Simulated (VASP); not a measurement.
Set up this calculation in VASP 6.6.1, as the native input.

```
Task                   : single point
Functional             : PBE
Potentials or basis    : VASP PAW PBE potentials, release 64 (Ta_pv, In_d)
Cutoff                 : 500 eV
k mesh                 : 5 × 5 × 3
Occupations            : gaussian, width 0.2 eV
Spin                   : no spin polarisation
Dipole correction      : no
Further INCAR settings : ALGO = Normal; EDIFF = 1e-06; NBANDS = 36
```

The structure of Ta4In lies in POSCAR:

```
Ta4In
1.0
    4.8133734796      0.0000000000      0.0000000000
   -2.4066867398      4.1685037112      0.0000000000
    0.0000000000      0.0000000000      5.4570011230
Ta In
4 1
Direct
    0.3333333333      0.6666666667      0.2525238501
    0.3333333333      0.6666666667      0.7474761499
    0.6666666667      0.3333333333      0.7474761499
    0.6666666667      0.3333333333      0.2525238501
    0.0000000000      0.0000000000      0.0000000000
```

The cell was generated, and may not be a known phase.

One way to write it, as run:

INCAR

```
  PREC = Accurate
  ENCUT = 500
  EDIFF = 1E-6
  ISMEAR = 0
  SIGMA = 0.2
  LREAL = False
  LASPH = True
  NELM = 120
  ALGO = Normal
  ISIF = 2
  LWAVE = False
  LCHARG = False
  GGA = PE
  NBANDS = 36
  GGA_COMPAT = False
```

KPOINTS

```
Automatic mesh
0
Gamma
  5 5 3
```

Potentials or basis: VASP PAW PBE potentials, release 64 (Ta_pv, In_d).

Run with:

```sh
$ cat potpaw_PBE.64/Ta_pv/POTCAR potpaw_PBE.64/In_d/POTCAR > POTCAR
$ mpirun -np 1 vasp_std > vasp.out
```

It gave:

| Property | Result |
| --- | --- |
| Pressure | -0.1 GPa |
| Largest force | 0.013 eV/Å |
| Band gap on the k mesh | zero (an odd number of electrons rules out a gap without spin polarisation) |

Caveat: the k points lie up to 0.38 Å⁻¹ apart, too coarse for converged energies and pressures of a metal; spin-orbit coupling is left out, which moves the levels of the heavy elements.

Wall time 41 s on 1 thread of Intel Xeon 8481C, on a shared host, peak memory 0.22 GiB.
